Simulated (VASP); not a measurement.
Here is a VASP 6.6.1 calculation.

The input INCAR:

```
PREC = Accurate ; ENCUT = 600
EDIFF = 1E-6 ; ISMEAR = 0
SIGMA = 0.1 ; LREAL = F
LASPH = T ; NELM = 120
ALGO = Normal ; ISIF = 2
LWAVE = F ; LCHARG = F
GGA = PE ; NBANDS = 14
GGA_COMPAT = F
```

KPOINTS

```
regular mesh
0
Gamma
  15 15 14
```

POSCAR

```
CsC
1.0
    4.4611026595      0.0000000000      0.0000000000
   -2.2305513298      3.8634282320      0.0000000000
    0.0000000000      0.0000000000      3.6461739954
Cs C
1 1
Direct
    0.3333333333      0.6666666667      0.5000000000
    0.0000000000      0.0000000000      0.0000000000
```

Potentials or basis: VASP PAW PBE potentials, release 64 (Cs_sv, C).

The run is started by

```sh
$ cat potpaw_PBE.64/Cs_sv/POTCAR potpaw_PBE.64/C/POTCAR > POTCAR
$ mpirun -np 1 vasp_std > vasp.out
```

(1) Estimate the pressure.

(2) Estimate the band gap on the k mesh.

Results:

(1) 0.1 GPa.

(2) zero (an odd number of electrons rules out a gap without spin polarisation).

Caveat: spin-orbit coupling is left out, which moves the levels of the heavy elements; an odd number of electrons without spin polarisation forces a metal; a magnetic or distorted state may lie lower.

The PBE single point behind this (2 atoms in its input) needed 2.5 min of wall time on one MPI rank of Intel Xeon 8481C. The host was shared with other jobs.
